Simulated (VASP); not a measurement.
# Hf in VASP: single point with PBE+D3(BJ)

Aim: the single point of Hf with PBE+D3(BJ).

Program: VASP 6.6.1. These are calculated values, not measurements. Logs are shortened: lines on timing, memory, paths and dates and some standing lists are left out, and cuts for length are marked.

## 1. The cell of the first run

The cell holds a slab with vacuum, 16 atoms: a = 6.185 Å, b = 6.185 Å, c = 25.810 Å, α = 90.00°, β = 90.00°, γ = 120.00°.

## 2. Single point, PBE+D3(BJ)

Input file INCAR:

```
PREC = Accurate ; ENCUT = 400
EDIFF = 1E-6 ; ISMEAR = 1
SIGMA = 0.1 ; LREAL = False
LASPH = True ; NELM = 120
ALGO = Normal ; ISIF = 2
LWAVE = False ; LCHARG = False
LDIPOL = True ; IDIPOL = 3
DIPOL = 0.5 0.5 0.416 ; GGA = PE
IVDW = 12 ; NBANDS = 94
GGA_COMPAT = False ; NELMDL = -8
```

Input file KPOINTS:

```
regular mesh
0
Gamma
  6 6 1
```

Input file POSCAR:

```
Hf
1.0
   -0.0000000286      6.1849723967      0.0000000000
   -5.3563432029     -3.0924862231      0.0000000000
    0.0000000000      0.0000000000     25.8101964102
Hf
16
Direct
    0.1666666667      0.3333333333      0.2712106444
    0.1666666667      0.8333333333      0.2712106444
    0.6666666667      0.3333333333      0.2712106444
    0.6666666667      0.8333333333      0.2712106444
    0.3337976123      0.1667859384      0.3647538611
    0.3332140616      0.6670116739      0.3647538611
    0.8329883261      0.1662023877      0.3647538611
    0.8333333333      0.6666666667      0.3651821118
    0.1666666667      0.3333333333      0.4672235140
    0.1708655192      0.8380402759      0.4671188811
    0.6671747567      0.3291344808      0.4671188811
    0.6619597241      0.8328252433      0.4671188811
    0.3368231869      0.1731322989      0.5632529672
    0.3268677011      0.6636908881      0.5632529672
    0.8363091119      0.1631768131      0.5632529672
    0.8333333333      0.6666666667      0.5608384372
```

Potentials or basis: VASP PAW PBE potentials, release 64 (Hf_pv).

Started as:

```bash
$ cat potpaw_PBE.64/Hf_pv/POTCAR > POTCAR
$ mpirun -np 1 vasp_std > vasp.out
```

OUTCAR:

```text
PREC = Accurate
   ENCUT = 400
   EDIFF = 1E-6
   ISMEAR = 1
   LREAL = False
   LASPH = True
   NELM = 120
   ISIF = 2
   GGA = PE
   IVDW = 12
   NELMDL = -8
 IVDW          = 12

 ion  position               nearest neighbor table
   1  0.167  0.333  0.271-   5 3.00   6 3.00   7 3.00   2 3.09   2 3.09   4 3.09   4 3.09   3 3.09
                             3 3.09
   2  0.167  0.833  0.271-   6 3.00   5 3.00   8 3.01   1 3.09   1 3.09   3 3.09   3 3.09   4 3.09
                             4 3.09
   3  0.667  0.333  0.271-   5 3.00   7 3.00   8 3.01   4 3.09   4 3.09   2 3.09   2 3.09   1 3.09
                             1 3.09
   4  0.667  0.833  0.271-   7 3.00   6 3.00   8 3.01   3 3.09   3 3.09   1 3.09   1 3.09   2 3.09
                             2 3.09
   5  0.334  0.167  0.365-   3 3.00   2 3.00   1 3.00   6 3.09   7 3.09   8 3.09   8 3.09   6 3.10
                             7 3.10  10 3.18  11 3.19   9 3.19
   6  0.333  0.667  0.365-   2 3.00   4 3.00   1 3.00   5 3.09   7 3.09   8 3.09   8 3.09   5 3.10
                             7 3.10  12 3.18  10 3.19   9 3.19
   7  0.833  0.166  0.365-   4 3.00   3 3.00   1 3.00   6 3.09   5 3.09   8 3.09   8 3.09   6 3.10
                             5 3.10  11 3.18  12 3.19   9 3.19
   8  0.833  0.667  0.365-   4 3.01   3 3.01   2 3.01   7 3.09   5 3.09   6 3.09   6 3.09   5 3.09
                             7 3.09  12 3.19  11 3.19  10 3.19
   9  0.167  0.333  0.467-  13 3.05  15 3.05  14 3.05  10 3.08  12 3.08  11 3.08  11 3.11  12 3.11
                            10 3.11   5 3.19   6 3.19   7 3.19
  10  0.171  0.838  0.467-  16 3.02  14 3.05  11 3.05  12 3.05  13 3.06   9 3.08   9 3.11  11 3.13
                            12 3.13   5 3.18   6 3.19   8 3.19
  11  0.667  0.329  0.467-  16 3.02  13 3.05  12 3.05  10 3.05  15 3.06   9 3.08   9 3.11  12 3.13
                            10 3.13   7 3.18   5 3.19   8 3.19
  12  0.662  0.833  0.467-  16 3.02  15 3.05  11 3.05  10 3.05  14 3.06   9 3.08   9 3.11  11 3.13
                            10 3.13   6 3.18   7 3.19   8 3.19
  13  0.337  0.173  0.563-   9 3.05  11 3.05  16 3.06  10 3.06  14 3.07  15 3.07  14 3.12  15 3.12
                            16 3.12
  14  0.327  0.664  0.563-   9 3.05  10 3.05  16 3.06  12 3.06  13 3.07  15 3.07  13 3.12  15 3.12
                            16 3.12
  15  0.836  0.163  0.563-   9 3.05  12 3.05  16 3.06  11 3.06  14 3.07  13 3.07  14 3.12  13 3.12
                            16 3.12
  16  0.833  0.667  0.561-  12 3.02  11 3.02  10 3.02  15 3.06  13 3.06  14 3.06  15 3.12  13 3.12
                            14 3.12

  LATTYP: Found a hexagonal cell.
 ALAT       =     6.1849723967
 C/A-ratio  =     4.1730495716

  Lattice vectors:

 A1 = (  -0.0000000286,   6.1849723967,   0.0000000000)
 A2 = (  -5.3563432029,  -3.0924862231,   0.0000000000)
 A3 = (   0.0000000000,   0.0000000000,  25.8101964102)

Analysis of symmetry for initial positions (statically):
=====================================================================
 Subroutine PRICEL returns:
 Original cell was already a primitive cell.

 Routine SETGRP: Setting up the symmetry group for a
 hexagonal supercell.

 Subroutine GETGRP returns: Found  3 space group operations
 (whereof  1 operations were pure point group operations)
 out of a pool of 24 trial point group operations.

The static configuration has the point symmetry C_1 .
 The point group associated with its full space group is C_3 .

Analysis of symmetry for dynamics (positions and initial velocities):
=====================================================================
 Subroutine PRICEL returns:
 Original cell was already a primitive cell.

 Routine SETGRP: Setting up the symmetry group for a
 hexagonal supercell.

 Subroutine GETGRP returns: Found  3 space group operations
 (whereof  1 operations were pure point group operations)
 out of a pool of 24 trial point group operations.

The dynamic configuration has the point symmetry C_1 .
 The point group associated with its full space group is C_3 .

 Subroutine INISYM returns: Found  3 space group operations
 (whereof  1 operations are pure point group operations),
 and found     1 'primitive' translations

----------------------------------------------------------------------------------------

                                     Primitive cell

  volume of cell :     855.0617

  direct lattice vectors                    reciprocal lattice vectors
    -0.000000029  6.184972397  0.000000000    -0.093347268  0.161682209  0.000000000
    -5.356343203 -3.092486223  0.000000000    -0.186694534 -0.000000001  0.000000000
     0.000000000  0.000000000 25.810196410     0.000000000  0.000000000  0.038744378

  length of vectors
     6.184972397  6.184972397 25.810196410     0.186694534  0.186694534  0.038744378

  position of ions in fractional coordinates (direct lattice)
     0.166666667  0.333333333  0.271210644
     0.166666667  0.833333333  0.271210644
     0.666666667  0.333333333  0.271210644
     0.666666667  0.833333333  0.271210644
     0.333797612  0.166785938  0.364753861
     0.333214062  0.667011674  0.364753861
[... 8 lines left out ...]
     0.836309112  0.163176813  0.563252967
     0.833333333  0.666666667  0.560838437

  ion indices of the primitive-cell ions
   primitive index   ion index
                 1           1
                 2           2
                 3           3
                 4           4
                 5           5
                 6           6
[... 8 lines left out ...]
                15          15
                16          16

----------------------------------------------------------------------------------------

 KPOINTS: regular mesh

Automatic generation of k-mesh.
 Grid dimensions read from file:
 generate k-points for:    6    6    1

 Generating k-lattice:

  Cartesian coordinates                     Fractional coordinates (reciprocal lattice)
    -0.015557878  0.026947035  0.000000000     0.166666667  0.000000000  0.000000000
    -0.031115756 -0.000000000  0.000000000     0.000000000  0.166666667  0.000000000
     0.000000000  0.000000000  0.038744378     0.000000000  0.000000000  1.000000000

  Length of vectors
     0.031115756  0.031115756  0.038744378

  Shift w.r.t. Gamma in fractional coordinates (k-lattice)
     0.000000000  0.000000000  0.000000000

 Subroutine IBZKPT returns following result:
 ===========================================

 Found      8 irreducible k-points:

 Following reciprocal coordinates:
            Coordinates               Weight
  0.000000  0.000000  0.000000      1.000000
  0.166667  0.000000  0.000000      6.000000
  0.333333  0.000000  0.000000      6.000000
  0.500000  0.000000  0.000000      3.000000
  0.166667  0.166667  0.000000      6.000000
  0.333333  0.166667  0.000000      6.000000
 -0.333333  0.500000  0.000000      6.000000
  0.333333  0.333333  0.000000      2.000000
   k-points           NKPTS =      8   k-points in BZ     NKDIM =      8   number of bands    NBANDS=     94
   number of dos      NEDOS =    301   number of ions     NIONS =     16
   total plane-waves  NPLWV = 268800
   dimension x,y,z NGX =    40 NGY =   40 NGZ =  168
   dimension x,y,z NGXF=    80 NGYF=   80 NGZF=  336
   ions per type =              16
   NGX,Y,Z   is equivalent  to a cutoff of  10.75, 10.75, 10.82 a.u.
   NGXF,Y,Z  is equivalent  to a cutoff of  21.50, 21.50, 21.64 a.u.
 SYSTEM =  unknown system
   PREC   = accura    normal or accurate (medium, high low for compatibility)
   ISTART =      0    job   : 0-new  1-cont  2-samecut
   ICHARG =      2    charge: 1-file 2-atom 10-const
   ISPIN  =      1    spin polarized calculation?
   LNONCOLLINEAR =      F non collinear calculations
   LSORBIT =      F    spin-orbit coupling
   LASPH  =      T    aspherical Exc in radial PAW
   ENCUT  =  400.0 eV  29.40 Ry    5.42 a.u.  10.09 10.09 42.09*2*pi/ulx,y,z
   NELM   =    120;   NELMIN=  2; NELMDL= -8     # of ELM steps
   EDIFF  = 0.1E-05   stopping-criterion for ELM
   LREAL  =      F    real-space projection
   EDIFFG = 0.1E-04   stopping-criterion for IOM
   NSW    =      0    number of steps for IOM
   IBRION =     -1    ionic relax: 0-MD 1-quasi-New 2-CG
   NFREE  =      0    steps in history (QN), initial steepest desc. (CG)
   ISIF   =      2    stress and relaxation
   ISYM   =      2    0-nonsym 1-usesym 2-fastsym
   POTIM  = 0.5000    time-step for ionic-motion
   TEBEG  =    0.0;   TEEND  =   0.0 temperature during run
   PSTRESS=    0.0 pullay stress
   NELECT =     160.0000    total number of electrons
   NUPDOWN=      -1.0000    fix difference up-down
   EMIN   =  10.00;   EMAX   =-10.00  energy-range for DOS
   EFERMI =   0.00;   METHOD = LEGACY
   ISMEAR =     1;   SIGMA  =   0.10  broadening in eV -4-tet -1-fermi 0-gaus
   EFERMI_NEDOS =   21; number of points for ismear=-14 and -15
   IALGO  =     38    algorithm
   IMIX   =      4    mixing-type and parameters
     AMIX     =   0.40;   BMIX     =  1.00
     AMIX_MAG =   1.60;   BMIX_MAG =  1.00
  volume/ion in A,a.u.               =      53.44       360.64
  Fermi-wavevector in a.u.,A,eV,Ry     =   0.936373  1.769489 11.929518  0.876795
  Thomas-Fermi vector in A             =   2.063376
   LORBIT       =      0    0 simple, 1 ext, 2 COOP (PROOUT), +10 PAW based schemes
   GGA     = PE    functional components
   LHFCALC =     F    Hartree Fock is set to
   AEXX    =    0.0000 exact exchange contribution
   IVDW    =    12    specifies the selected vdW correction
   LEPSILON=     F    determine dielectric tensor
   LRPA    =     F    only Hartree local field effects (RPA)
 non-spin polarized calculation
 Methfessel and Paxton  Order N= 1 SIGMA  =   0.10
  energy-cutoff  :      400.00
  volume of cell :      855.06
 maximum number of plane-waves:     15564
   NGX = 21   NGY = 21   NGZ = 85

 dipolmoment           0.000000      0.000000     -0.000990 electrons x Angstroem

 number of electron     160.0000009 magnetization

 dipolmoment           0.000000      0.000000      0.003598 electrons x Angstroem

 Free energy of the ion-electron system (eV)
  ---------------------------------------------------
  ext. energy  EPLUGINS =         0.00000000
  ---------------------------------------------------
  free energy    TOTEN  =      -150.76035127 eV

  energy without entropy =     -150.73331594  energy(sigma->0) =     -150.75133949

 E-fermi :  -0.5241     XC(G=0):  -5.3802

 val. band max:       -0.5328570536   @ k =   0.3333   0.0000   0.0000
 cond. band min:      -0.5190261074   @ k =  -0.3333   0.5000   0.0000
 fundamental gap:      0.0138309462
 Fermi energy:        -0.5240694441

 k-point     1 :       0.0000    0.0000    0.0000
  band No.  band energies     occupation
      1     -31.5946      2.00000
      2     -31.5772      2.00000
      3     -31.5772      2.00000
      4     -31.5574      2.00000
      5     -31.5562      2.00000
      6     -31.5562      2.00000
[... 84 lines left out ...]
     91       0.9218     -0.00000
     92       0.9256     -0.00000

 k-point     2 :       0.1667    0.0000    0.0000
  band No.  band energies     occupation
      1     -31.5647      2.00000
      2     -31.5487      2.00000
      3     -31.5346      2.00000
      4     -31.5291      2.00000
      5     -31.5287      2.00000
      6     -31.5095      2.00000
[... 559 lines left out ...]
     91       0.1048     -0.00000
     92       0.2021     -0.00000

 k-point     8 :       0.3333    0.3333    0.0000
  band No.  band energies     occupation
      1     -31.3853      2.00000
      2     -31.3705      2.00000
      3     -31.3675      2.00000
      4     -31.3575      2.00000
      5     -31.3545      2.00000
      6     -31.3536      2.00000
[... 84 lines left out ...]
     91      -0.0614     -0.00000
     92       0.1078     -0.00000
 [bands above 92 left out]

------------------------ aborting loop because EDIFF is reached ----------------------------------------

 vacuum level on the upper side and lower side of the slab       (xc-potential included)        -0.139        -0.187

 Edisp (eV)   -5.63181

 E8    (eV) :    -3.1184

  FORCE on cell =-STRESS in cart. coord.  units (eV):
  Direction    XX          YY          ZZ          XY          YZ          ZX
  --------------------------------------------------------------------------------------
  -------------------------------------------------------------------------------------
  Total       6.26227     6.26227    -2.83864    -0.00000    -0.00000     0.00000
  in kB      11.73396    11.73396    -5.31893    -0.00000    -0.00000     0.00000
  external pressure =        6.05 kB  Pullay stress =        0.00 kB

 VOLUME and BASIS-vectors are now :
 -----------------------------------------------------------------------------
  energy-cutoff  :      400.00
  volume of cell :      855.06
      direct lattice vectors                 reciprocal lattice vectors
    -0.000000029  6.184972397  0.000000000    -0.093347268  0.161682209  0.000000000
    -5.356343203 -3.092486223  0.000000000    -0.186694534 -0.000000001  0.000000000
     0.000000000  0.000000000 25.810196410     0.000000000  0.000000000  0.038744378

 POSITION                                       TOTAL-FORCE (eV/Angst)
 -----------------------------------------------------------------------------------
     -1.78545     -0.00000      7.00000        -0.000000     -0.000000      0.017538
     -4.46362     -1.54624      7.00000         0.018937     -0.031794      0.033809
     -1.78545      3.09249      7.00000        -0.037003     -0.000503      0.033809
     -4.46362      1.54624      7.00000         0.018066      0.032297      0.033809
     -0.89336      1.54875      9.41437        -0.024234     -0.014745     -0.017203
     -3.57274     -0.00180      9.41437         0.024887     -0.013614     -0.017203
[... 8 lines left out ...]
     -0.87403      4.66793     14.53767        -0.059187     -0.104414     -0.283761
     -3.57090      3.09249     14.47535        -0.000000     -0.000000     -0.149729
 -----------------------------------------------------------------------------------
    total drift:                                0.000001      0.000001     -0.005030

  FREE ENERGIE OF THE ION-ELECTRON SYSTEM (eV)
  ---------------------------------------------------
  free  energy   TOTEN  =      -156.3921659017 eV

  energy  without entropy=     -156.3651305768  energy(sigma->0) =     -156.38315413

 vacuum level on the upper side and lower side of the slab         3.837         3.796
```

Wall time 48 min (1 thread of Oxide Virtual Turin-like, shared host); peak memory 0.66 GiB.

Results:

* Free energy: -156.3922 eV
* Largest force: 0.311 eV/Å
* Band gap on the k mesh: zero (bands 80 and 81 overlap by 1.11 eV)
* Dispersion energy per atom: -0.352 eV

Forces on the atoms (eV/Å):
```
Hf   0.000  0.000  0.018
Hf   0.019 -0.032  0.034
Hf  -0.037 -0.001  0.034
Hf   0.018  0.032  0.034
Hf  -0.024 -0.015 -0.017
Hf   0.025 -0.014 -0.017
Hf  -0.001  0.028 -0.017
Hf   0.000  0.000 -0.125
Hf   0.000  0.000  0.248
Hf   0.094 -0.122  0.270
Hf  -0.153 -0.020  0.270
Hf   0.059  0.143  0.270
Hf   0.120  0.001 -0.284
Hf  -0.061  0.103 -0.284
Hf  -0.059 -0.104 -0.284
Hf   0.000  0.000 -0.150
```

Caveat: spin-orbit coupling is left out, which moves the levels of the heavy elements.
